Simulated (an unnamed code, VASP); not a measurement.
# One calculation of CoPtO2, two programs

```
Co Pt O
1.0
     1.38457    0.79938    5.78225
    -1.38457    0.79938    5.78225
     0.00000   -1.59877    5.78225
Co Pt O
1 1 2
Direct
  0.50000 0.50000 0.50000
  0.00000 0.00000 0.00000
  0.88765 0.88765 0.88765
  0.11235 0.11235 0.11235
```

Change from the starting cell: strain -0.030 along x and y, -0.030 along z, atoms carried along.

Alike in both runs: task single point; functional PBE; k mesh 18 × 18 × 18; occupations gaussian, width 0.15 eV; no spin polarisation.

|  | VASP | unnamed code |
| --- | --- | --- |
| version | VASP 6.6.1 | unnamed code |
| potentials or method | VASP PAW PBE potentials, release 64 (Co, Pt, O) | scalar-relativistic, plane waves, PAW |
| plane-wave cutoff (eV) | 520 | 420 |
| valence electrons in the cell | 31 | 47 |

The unnamed code gave:

```
gap on the k mesh at the Fermi level (eV)                     : none
pressure (GPa)                                                : 27.7
traceless stress, the component that is largest in VASP (GPa) : 6.18
rms of the force components (eV/Å)                            : 0.055
```

**Question.** Which values does VASP return?

**Answer.** gap on the k mesh at the Fermi level (eV): none; pressure (GPa): 27.9; traceless stress, the component that is largest in VASP (GPa): 6.79; rms of the force components (eV/Å): 0.054.

Atom by atom the forces differ by 0.001 eV/Å (rms over components). A gap of «none» marks a metal or a gap that the smearing closes. With one functional, cell and mesh, what is left measures potentials, basis and numerics. VASP's potentials hold 31 valence electrons a cell and the unnamed code's 47, so a difference there can come from the potentials and not from the codes.

Spin-orbit coupling is off throughout.

Cost of the runs:

- unnamed code: 42 s of wall time on 2 threads of an Intel Xeon at 2.5 GHz (Skylake/Cascade Lake), started by `dft run input.yaml --threads 2 --pin off --max-ram 5120MiB --backend cpu --events-out ev --progress --plain --runs-dir out`.

Each time is that of a single run on a shared host, so it is rough. A time includes anything else that the run computed. The unnamed code was a development build.
